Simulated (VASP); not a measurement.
A run of VASP 6.6.1:

Contents of INCAR:

```
  ALGO = Normal
  EDIFF = 1E-6
  ENCUT = 520
  GGA = PE
  ISIF = 2
  ISMEAR = 0
  LASPH = T
  LCHARG = F
  LREAL = F
  LWAVE = F
  NBANDS = 32
  NELM = 80
  PREC = Accurate
  SIGMA = 0.1
```

KPOINTS

```
k-points
0
Gamma
  6 6 4
```

POSCAR

```
NaHfO
1.0
    4.0986383000      0.0000000000      0.0000000000
   -2.0493191500      3.5495248900      0.0000000000
    0.0000000000      0.0000000000      6.8200209500
Na Hf O
2 2 2
Direct
    0.0000000000      0.0000000000      0.5000000000
    0.0000000000      0.0000000000      0.0000000000
    0.3333333300      0.6666666700      0.2500000000
    0.6666666700      0.3333333300      0.7500000000
    0.3333333300      0.6666666700      0.7500000000
    0.6666666700      0.3333333300      0.2500000000
```

Potentials or basis: VASP PAW PBE potentials, release 64 (Na_pv, Hf_pv, O).

The run is started by

```sh
$ cat potpaw_PBE.64/Na_pv/POTCAR potpaw_PBE.64/Hf_pv/POTCAR potpaw_PBE.64/O/POTCAR > POTCAR
$ mpirun -np 1 vasp_std > vasp.out
```

Hardware: 1 thread of Intel(R) Xeon(R) Platinum 8488C (Sapphire Rapids) (shared host).

Question: How long does it take, and how much memory?

Answer: Run time: 80 s on 1 thread of Intel(R) Xeon(R) Platinum 8488C (Sapphire Rapids), with other jobs on the host, peak memory 0.23 GiB. Counts: scf iterations 14, k points 21.
